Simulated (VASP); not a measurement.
Here is a VASP 6.6.1 calculation.

INCAR

```
ALGO = Normal
EDIFF = 1E-6
ENCUT = 500
GGA = PS
GGA_COMPAT = False
ISIF = 2
ISMEAR = -1
LASPH = True
LCHARG = False
LREAL = False
LWAVE = False
NBANDS = 19
NELM = 120
PREC = Accurate
SIGMA = 0.1
```

File KPOINTS:

```
k-points
0
Gamma
  9 9 9
```

Contents of POSCAR:

```
Hg
1.0
    0.0000000000      3.2707504980      3.2707504980
    3.2707504980      0.0000000000      3.2707504980
    3.2707504980      3.2707504980      0.0000000000
Hg
2
Direct
    0.1250000000      0.1250000000      0.1250000000
    0.8750000000      0.8750000000      0.8750000000
```

Potentials or basis: VASP PAW PBE potentials, release 64 (Hg).

The run is started by

```sh
$ cat potpaw_PBE.64/Hg/POTCAR > POTCAR
$ mpirun -np 1 vasp_std > vasp.out
```

(1) Predict the pressure.

(2) Estimate the band gap on the k mesh.

Results:

(1) 1.0 GPa.

(2) zero (bands 12 and 13 overlap by 3.61 eV).

Caveat: the PAW data sets were made with another functional, which shifts forces and pressure a little; spin-orbit coupling is left out, which moves the levels of the heavy elements.

Run time: the PBEsol single point behind this (2 atoms in its input) took 20 s on one MPI rank of Intel Xeon 8481C. The host was shared with other jobs.
